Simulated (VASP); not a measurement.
A run of VASP 6.6.1 is set up as follows.

INCAR

```
SYSTEM = CrO2
PREC     = Accurate       ! precision mode
ENCUT    = 520            ! plane-wave cutoff, eV
EDIFF    = 1E-6           ! SCF threshold, eV
ISMEAR   = 0              ! smearing method
SIGMA    = 0.05           ! smearing width, eV
LREAL    = .FALSE.        ! projectors in reciprocal space
LASPH    = .TRUE.         ! aspherical terms in the spheres
NELM     = 60             ! most SCF steps
ALGO     = Normal         ! electronic algorithm
ISIF     = 2              ! what is computed and relaxed
LWAVE    = .FALSE.        ! write WAVECAR
LCHARG   = .FALSE.        ! write CHGCAR
GGA      = PE             ! functional
NBANDS   = 33             ! bands
```

Contents of KPOINTS:

```
regular mesh
0
G
  6 6 10
  0 0 0
```

POSCAR

```
CrO2
1.0
    4.4439090576      0.0000000000      0.0000000000
    0.0000000000      4.4439090576      0.0000000000
    0.0000000000      0.0000000000      2.9217460561
Cr O
2 4
Direct
    0.0000000000      0.0000000000      0.0000000000
    0.5000000000      0.5000000000      0.5000000000
    0.3036626104      0.3036626104      0.0000000000
    0.1963373896      0.8036626104      0.5000000000
    0.6963373896      0.6963373896      0.0000000000
    0.8036626104      0.1963373896      0.5000000000
```

Potentials or basis: VASP PAW PBE potentials, release 64 (Cr_pv, O).

Launch:

```bash
$ cat potpaw_PBE.64/Cr_pv/POTCAR potpaw_PBE.64/O/POTCAR > POTCAR
$ mpirun -np 1 vasp_std > vasp.out
```

(1) Estimate the pressure.

(2) What does it give for the band gap on the k mesh?

Results:

(1) -6.6 GPa.

(2) zero (bands 24 and 25 overlap by 0.58 eV).

Caveat: the stress differs along the axes, from -20 to 0 GPa; the run has no spin polarisation; semilocal functionals often make such compounds metallic where correlation or magnetic order opens a gap, which also shifts bond lengths.

The PBE single point behind this (6 atoms in its input) took 3.8 min (wall time) on one MPI rank of AMD EPYC 7R13. The host was shared, so the time is rough.
